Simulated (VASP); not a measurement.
Input of a VASP 6.6.1 run:

File INCAR:

```
SYSTEM = Fe3N
PREC = Accurate
ENCUT = 520
EDIFF = 1E-6
ISMEAR = 0
SIGMA = 0.03
LREAL = .FALSE.
LASPH = .TRUE.
NELM = 150
ALGO = Normal
ISIF = 2
LWAVE = .FALSE.
LCHARG = .TRUE.
ISPIN = 2
MAGMOM = 4 4 4 -4 -4 -4 0 0
LORBIT = 11
LMAXMIX = 4
LDAU = .TRUE.
LDAUTYPE = 2
LDAUL = 2 -1
LDAUU = 4.9 0
LDAUJ = 0 0
LDAUPRINT = 1
GGA = CA
LELF = .TRUE.
LVHAR = .TRUE.
NBANDS = 43
```

The input KPOINTS:

```
Automatic mesh
0
G
  5 5 5
  0 0 0
```

POSCAR

```
Fe3N
1.0
    4.7890018800      0.0000000000      0.0000000000
   -2.3945009400      4.1473972900      0.0000000000
    0.0000000000      0.0000000000      4.4100000000
Fe N
6 2
Direct
    0.3333000000      0.3333000000      0.0000000000
    0.6667000000      0.0000000000      0.0000000000
    0.0000000000      0.6667000000      0.0000000000
    0.6667000000      0.6667000000      0.5000000000
    0.0000000000      0.3333000000      0.5000000000
    0.3333000000      0.0000000000      0.5000000000
    0.3333333300      0.6666666700      0.2500000000
    0.6666666700      0.3333333300      0.7500000000
```

Potentials or basis: VASP PAW LDA potentials, release 64 (Fe, N).

Launch:

```sh
$ cat potpaw_LDA.64/Fe/POTCAR potpaw_LDA.64/N/POTCAR > POTCAR
$ mpirun -np 1 vasp_std > vasp.out
```

(1) Estimate the site moments.

(2) What does it give for the net moment?

(3) Predict the largest force.

## Answers

(1) Fe +3.07, -3.07 (each value once); N +0.00 μB.

(2) 0.00 μB per cell.

(3) 0.081 eV/Å.

Caveat: the antiferromagnetic order is the one typed at the start, and another may lie lower.

Timing: the LDA+U single point behind this (8 atoms in its input) took 6.7 min of wall time on one MPI rank of Intel Xeon Platinum 8259CL (Skylake/Cascade Lake). The host was shared with other jobs, which can slow a run.
